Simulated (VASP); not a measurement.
# MoSe2 in VASP: relaxation of the atoms with PBE+D3(BJ)

Aim: the relaxation of the atoms of MoSe2 with PBE+D3(BJ).

All numbers are computed with VASP 6.6.1; they aren't measurements. Logs are shortened: lines on timing, memory, paths and dates and some standing lists are left out, and cuts for length are marked.

### Step 1. The cell of the first run

The cell holds a slab with vacuum, 3 atoms: a = 3.233 Å, b = 3.233 Å, c = 21.473 Å, α = 90.00°, β = 90.00°, γ = 120.00°.

### Step 2. Relaxation of the atoms, PBE+D3(BJ)

File INCAR:

```
PREC = Accurate
ENCUT = 450
EDIFF = 1E-7
ISMEAR = 0
SIGMA = 0.05
LREAL = False
LASPH = True
NELM = 120
ALGO = Normal
ISIF = 2
LWAVE = False
LCHARG = False
LDIPOL = True
IDIPOL = 3
DIPOL = 0.5 0.5 0.500
GGA = PE
IVDW = 12
IBRION = 2
NSW = 60
EDIFFG = -0.04
GGA_COMPAT = False
NELMIN = 4
NELMDL = -8
```

File KPOINTS:

```
regular mesh
0
Gamma
  9 9 1
```

File POSCAR:

```
MoSe2
1.0
    3.2333693623      0.0000000000      0.0000000000
   -1.6166846811      2.8001800075      0.0000000000
    0.0000000000      0.0000000000     21.4730863161
Mo Se
1 2
Direct
    0.0000000000      0.0000000000      0.5000000000
    0.3333333333      0.6666666667      0.5808706831
    0.6666666667      0.3333333333      0.4191293169
```

Potentials or basis: VASP PAW PBE potentials, release 64 (Mo_sv, Se).

Started as:

```bash
> cat potpaw_PBE.64/Mo_sv/POTCAR potpaw_PBE.64/Se/POTCAR > POTCAR
> mpirun -np 1 vasp_std > vasp.out
```

OUTCAR:

```text
PREC = Accurate
   ENCUT = 450
   EDIFF = 1E-7
   ISMEAR = 0
   LREAL = False
   LASPH = True
   NELM = 120
   ISIF = 2
   GGA = PE
   IVDW = 12
   IBRION = 2
   NSW = 60
   EDIFFG = -0.04
   NELMIN = 4
   NELMDL = -8
 IVDW          = 12

 ion  position               nearest neighbor table
   1  0.000  0.000  0.500-   2 2.55   3 2.55   2 2.55   3 2.55   3 2.55   2 2.55
   2  0.333  0.667  0.581-   1 2.55   1 2.55   1 2.55
   3  0.667  0.333  0.419-   1 2.55   1 2.55   1 2.55

  LATTYP: Found a hexagonal cell.
 ALAT       =     3.2333693623
 C/A-ratio  =     6.6410867148

  Lattice vectors:

 A1 = (   3.2333693623,   0.0000000000,   0.0000000000)
 A2 = (  -1.6166846811,   2.8001800075,   0.0000000000)
 A3 = (   0.0000000000,   0.0000000000,  21.4730863161)

Analysis of symmetry for initial positions (statically):
=====================================================================
 Subroutine PRICEL returns:
 Original cell was already a primitive cell.

 Routine SETGRP: Setting up the symmetry group for a
 hexagonal supercell.

 Subroutine GETGRP returns: Found 12 space group operations
 (whereof 12 operations were pure point group operations)
 out of a pool of 24 trial point group operations.

The static configuration has the point symmetry D_3d.

Analysis of symmetry for dynamics (positions and initial velocities):
=====================================================================
 Subroutine PRICEL returns:
 Original cell was already a primitive cell.

 Routine SETGRP: Setting up the symmetry group for a
 hexagonal supercell.

 Subroutine GETGRP returns: Found 12 space group operations
 (whereof 12 operations were pure point group operations)
 out of a pool of 24 trial point group operations.

The dynamic configuration has the point symmetry D_3d.

 Subroutine INISYM returns: Found 12 space group operations
 (whereof 12 operations are pure point group operations),
 and found     1 'primitive' translations

----------------------------------------------------------------------------------------

                                     Primitive cell

  volume of cell :     194.4177

  direct lattice vectors                    reciprocal lattice vectors
     3.233369362  0.000000000  0.000000000     0.309274904  0.178559949  0.000000000
    -1.616684681  2.800180007  0.000000000     0.000000000  0.357119898  0.000000000
     0.000000000  0.000000000 21.473086316     0.000000000  0.000000000  0.046569924

  length of vectors
     3.233369362  3.233369362 21.473086316     0.357119898  0.357119898  0.046569924

  position of ions in fractional coordinates (direct lattice)
     0.000000000  0.000000000  0.500000000
     0.333333333  0.666666667  0.580870683
     0.666666667  0.333333333  0.419129317

  ion indices of the primitive-cell ions
   primitive index   ion index
                 1           1
                 2           2
                 3           3

----------------------------------------------------------------------------------------

 KPOINTS: regular mesh

Automatic generation of k-mesh.
 Grid dimensions read from file:
 generate k-points for:    9    9    1

 Generating k-lattice:

  Cartesian coordinates                     Fractional coordinates (reciprocal lattice)
     0.034363878  0.019839994  0.000000000     0.111111111  0.000000000  0.000000000
     0.000000000  0.039679989  0.000000000     0.000000000  0.111111111  0.000000000
     0.000000000  0.000000000  0.046569924     0.000000000  0.000000000  1.000000000

  Length of vectors
     0.039679989  0.039679989  0.046569924

  Shift w.r.t. Gamma in fractional coordinates (k-lattice)
     0.000000000  0.000000000  0.000000000

 Subroutine IBZKPT returns following result:
 ===========================================

 Found     12 irreducible k-points:

 Following reciprocal coordinates:
            Coordinates               Weight
  0.000000  0.000000  0.000000      1.000000
  0.111111  0.000000  0.000000      6.000000
  0.222222  0.000000  0.000000      6.000000
  0.333333  0.000000  0.000000      6.000000
  0.444444  0.000000  0.000000      6.000000
  0.111111  0.111111  0.000000      6.000000
  0.222222  0.111111  0.000000     12.000000
  0.333333  0.111111  0.000000     12.000000
  0.444444  0.111111  0.000000      6.000000
  0.222222  0.222222  0.000000      6.000000
  0.333333  0.222222  0.000000     12.000000
  0.333333  0.333333  0.000000      2.000000
   k-points           NKPTS =     12   k-points in BZ     NKDIM =     12   number of bands    NBANDS=     17
   number of dos      NEDOS =    301   number of ions     NIONS =      3
   total plane-waves  NPLWV =  86400
   dimension x,y,z NGX =    24 NGY =   24 NGZ =  150
   dimension x,y,z NGXF=    48 NGYF=   48 NGZF=  300
   ions per type =               1   2
   NGX,Y,Z   is equivalent  to a cutoff of  12.34, 12.34, 11.61 a.u.
   NGXF,Y,Z  is equivalent  to a cutoff of  24.68, 24.68, 23.23 a.u.
 SYSTEM =  unknown system
   PREC   = accura    normal or accurate (medium, high low for compatibility)
   ISTART =      0    job   : 0-new  1-cont  2-samecut
   ICHARG =      2    charge: 1-file 2-atom 10-const
   ISPIN  =      1    spin polarized calculation?
   LNONCOLLINEAR =      F non collinear calculations
   LSORBIT =      F    spin-orbit coupling
   LASPH  =      T    aspherical Exc in radial PAW
   ENCUT  =  450.0 eV  33.07 Ry    5.75 a.u.   5.59  5.59 37.14*2*pi/ulx,y,z
   NELM   =    120;   NELMIN=  4; NELMDL= -8     # of ELM steps
   EDIFF  = 0.1E-06   stopping-criterion for ELM
   LREAL  =      F    real-space projection
   EDIFFG = -.4E-01   stopping-criterion for IOM
   NSW    =     60    number of steps for IOM
   IBRION =      2    ionic relax: 0-MD 1-quasi-New 2-CG
   NFREE  =      1    steps in history (QN), initial steepest desc. (CG)
   ISIF   =      2    stress and relaxation
   ISYM   =      2    0-nonsym 1-usesym 2-fastsym
   POTIM  = 0.5000    time-step for ionic-motion
   TEBEG  =    0.0;   TEEND  =   0.0 temperature during run
   PSTRESS=    0.0 pullay stress
   NELECT =      26.0000    total number of electrons
   NUPDOWN=      -1.0000    fix difference up-down
   EMIN   =  10.00;   EMAX   =-10.00  energy-range for DOS
   EFERMI =   0.00;   METHOD = LEGACY
   ISMEAR =     0;   SIGMA  =   0.05  broadening in eV -4-tet -1-fermi 0-gaus
   EFERMI_NEDOS =   21; number of points for ismear=-14 and -15
   IALGO  =     38    algorithm
   IMIX   =      4    mixing-type and parameters
     AMIX     =   0.40;   BMIX     =  1.00
     AMIX_MAG =   1.60;   BMIX_MAG =  1.00
  volume/ion in A,a.u.               =      64.81       437.33
  Fermi-wavevector in a.u.,A,eV,Ry     =   0.837184  1.582048  9.536002  0.700876
  Thomas-Fermi vector in A             =   1.951031
   LORBIT       =      0    0 simple, 1 ext, 2 COOP (PROOUT), +10 PAW based schemes
   GGA     = PE    functional components
   LHFCALC =     F    Hartree Fock is set to
   AEXX    =    0.0000 exact exchange contribution
   IVDW    =    12    specifies the selected vdW correction
   LEPSILON=     F    determine dielectric tensor
   LRPA    =     F    only Hartree local field effects (RPA)
 conjugate gradient relaxation of ions
 non-spin polarized calculation
 Gauss-broadening in eV      SIGMA  =   0.05
  energy-cutoff  :      450.00
  volume of cell :      194.42
 maximum number of plane-waves:      4275
 NGX is ok and might be reduce to    24
   NGX = 11   NGY = 11   NGZ = 75

 dipolmoment           0.000000      0.000000     -0.000000 electrons x Angstroem

 number of electron      26.0000001 magnetization

 dipolmoment           0.000000      0.000000      0.000000 electrons x Angstroem

 Free energy of the ion-electron system (eV)
  ---------------------------------------------------
  ext. energy  EPLUGINS =         0.00000000
  ---------------------------------------------------
  free energy    TOTEN  =       -19.26745657 eV

  energy without entropy =      -19.26555072  energy(sigma->0) =      -19.26650365

 E-fermi :  -1.0645     XC(G=0):  -3.8175

 val. band max:       -1.2007595031   @ k =   0.2222   0.2222   0.0000
 cond. band min:      -1.0492684752   @ k =   0.2222   0.2222   0.0000
 fundamental gap:      0.1514910279
 Fermi energy:        -1.0644913412

 k-point     1 :       0.0000    0.0000    0.0000
  band No.  band energies     occupation
      1     -62.5649      2.00000
      2     -36.6798      2.00000
      3     -36.5421      2.00000
      4     -36.5421      2.00000
      5     -16.0755      2.00000
      6     -15.2503      2.00000
[... 9 lines left out ...]
     16       2.3781      0.00000
     17       2.3781      0.00000

 k-point     2 :       0.1111    0.0000    0.0000
  band No.  band energies     occupation
      1     -62.5613      2.00000
      2     -36.6723      2.00000
      3     -36.5786      2.00000
      4     -36.5505      2.00000
      5     -15.8886      2.00000
      6     -15.1487      2.00000
[... 9 lines left out ...]
     16       1.5612      0.00000
     17       2.2401      0.00000

 k-point     3 :       0.2222    0.0000    0.0000
  band No.  band energies     occupation
      1     -62.5524      2.00000
      2     -36.6704      2.00000
      3     -36.6530      2.00000
      4     -36.5717      2.00000
      5     -15.3717      2.00000
      6     -14.8662      2.00000
[... 9 lines left out ...]
     16       1.0693      0.00000
     17       2.1367      0.00000

 k-point     4 :       0.3333    0.0000    0.0000
  band No.  band energies     occupation
      1     -62.5423      2.00000
      2     -36.7725      2.00000
      3     -36.6317      2.00000
      4     -36.5957      2.00000
      5     -14.7222      2.00000
      6     -14.4327      2.00000
[... 9 lines left out ...]
     16       1.7567      0.00000
     17       2.1830      0.00000

 k-point     5 :       0.4444    0.0000    0.0000
  band No.  band energies     occupation
      1     -62.5357      2.00000
      2     -36.8384      2.00000
      3     -36.6175      2.00000
      4     -36.6113      2.00000
      5     -14.3715      2.00000
      6     -13.9048      2.00000
[... 9 lines left out ...]
     16       2.2188      0.00000
     17       2.5868      0.00000

 k-point     6 :       0.1111    0.1111    0.0000
  band No.  band energies     occupation
      1     -62.5551      2.00000
      2     -36.6592      2.00000
      3     -36.6392      2.00000
      4     -36.5686      2.00000
      5     -15.5348      2.00000
      6     -14.9574      2.00000
[... 9 lines left out ...]
     16       1.5077      0.00000
     17       1.7114      0.00000

 k-point     7 :       0.2222    0.1111    0.0000
  band No.  band energies     occupation
      1     -62.5456      2.00000
      2     -36.7285      2.00000
      3     -36.6390      2.00000
      4     -36.5987      2.00000
      5     -14.9220      2.00000
      6     -14.6181      2.00000
[... 9 lines left out ...]
     16       1.2183      0.00000
     17       2.0144      0.00000

 k-point     8 :       0.3333    0.1111    0.0000
  band No.  band energies     occupation
      1     -62.5372      2.00000
      2     -36.8055      2.00000
      3     -36.6264      2.00000
      4     -36.6203      2.00000
      5     -14.4012      2.00000
      6     -14.1190      2.00000
[... 9 lines left out ...]
     16       1.3893      0.00000
     17       2.4847      0.00000

 k-point     9 :       0.4444    0.1111    0.0000
  band No.  band energies     occupation
      1     -62.5339      2.00000
      2     -36.8356      2.00000
      3     -36.6363      2.00000
      4     -36.6138      2.00000
      5     -14.2421      2.00000
      6     -13.7966      2.00000
[... 9 lines left out ...]
     16       1.5817      0.00000
     17       2.7495      0.00000

 k-point    10 :       0.2222    0.2222    0.0000
  band No.  band energies     occupation
      1     -62.5378      2.00000
      2     -36.7773      2.00000
      3     -36.6475      2.00000
      4     -36.6218      2.00000
      5     -14.3253      2.00000
      6     -14.2965      2.00000
[... 9 lines left out ...]
     16       0.8425      0.00000
     17       2.4998      0.00000

 k-point    11 :       0.3333    0.2222    0.0000
  band No.  band energies     occupation
      1     -62.5328      2.00000
      2     -36.8002      2.00000
      3     -36.6871      2.00000
      4     -36.6115      2.00000
      5     -14.0620      2.00000
      6     -13.8544      2.00000
[... 9 lines left out ...]
     16       1.1853      0.00000
     17       2.6010      0.00000

 k-point    12 :       0.3333    0.3333    0.0000
  band No.  band energies     occupation
      1     -62.5310      2.00000
      2     -36.7548      2.00000
      3     -36.7548      2.00000
      4     -36.6078      2.00000
      5     -13.8338      2.00000
      6     -13.8338      2.00000
[... 9 lines left out ...]
     16       1.9607      0.00000
     17       1.9607      0.00000

------------------------ aborting loop because EDIFF is reached ----------------------------------------

 vacuum level on the upper side and lower side of the slab       (xc-potential included)        -0.074        -0.074

 Edisp (eV)   -1.06234

 E8    (eV) :    -0.4878

  FORCE on cell =-STRESS in cart. coord.  units (eV):
  Direction    XX          YY          ZZ          XY          YZ          ZX
  --------------------------------------------------------------------------------------
  -------------------------------------------------------------------------------------
  Total       0.15463     0.15463    -0.09467     0.00000     0.00000     0.00000
  in kB       1.27427     1.27427    -0.78013     0.00000     0.00000     0.00000
  external pressure =        0.59 kB  Pullay stress =        0.00 kB

 VOLUME and BASIS-vectors are now :
 -----------------------------------------------------------------------------
  energy-cutoff  :      450.00
  volume of cell :      194.42
      direct lattice vectors                 reciprocal lattice vectors
     3.233369362  0.000000000  0.000000000     0.309274904  0.178559949  0.000000000
    -1.616684681  2.800180007  0.000000000     0.000000000  0.357119898  0.000000000
     0.000000000  0.000000000 21.473086316     0.000000000  0.000000000  0.046569924

 POSITION                                       TOTAL-FORCE (eV/Angst)
 -----------------------------------------------------------------------------------
      0.00000      0.00000     10.73654         0.000000      0.000000      0.000000
     -0.00000      1.86679     12.47309        -0.000000      0.000000     -0.016873
      1.61668      0.93339      9.00000         0.000000      0.000000      0.016873
 -----------------------------------------------------------------------------------
    total drift:                                0.000000      0.000000      0.000000

  FREE ENERGIE OF THE ION-ELECTRON SYSTEM (eV)
  ---------------------------------------------------
  free  energy   TOTEN  =       -20.3297965933 eV

  energy  without entropy=      -20.3278907468  energy(sigma->0) =      -20.32884367

 reached required accuracy - stopping structural energy minimisation

 vacuum level on the upper side and lower side of the slab         3.502         3.502
```

Wall time 99 s (1 thread of Oxide Virtual Turin-like, shared host); peak memory 0.26 GiB.

Results:

* Free energy: -20.3298 eV
* Largest force after relaxing: 0.017 eV/Å
* Band gap on the k mesh: zero (bands 13 and 14 overlap by 0.33 eV)
* Dispersion energy per atom: -0.354 eV

Forces on the atoms (eV/Å):
```
Mo   0.000  0.000  0.000
Se   0.000  0.000 -0.017
Se   0.000  0.000  0.017
```

Final structure:
```
CELL_PARAMETERS angstrom
3.23337 0.00000 0.00000
-1.61668 2.80018 0.00000
0.00000 0.00000 21.47309
ATOMIC_POSITIONS crystal
Mo 0.00000 0.00000 0.50000
Se 0.33333 0.66667 0.58087
Se 0.66667 0.33333 0.41913
```

Caveat: the relaxation stopped at its first step, so nothing moved.

The gap in the log of VASP goes by the Fermi energy; the results here count the filled bands.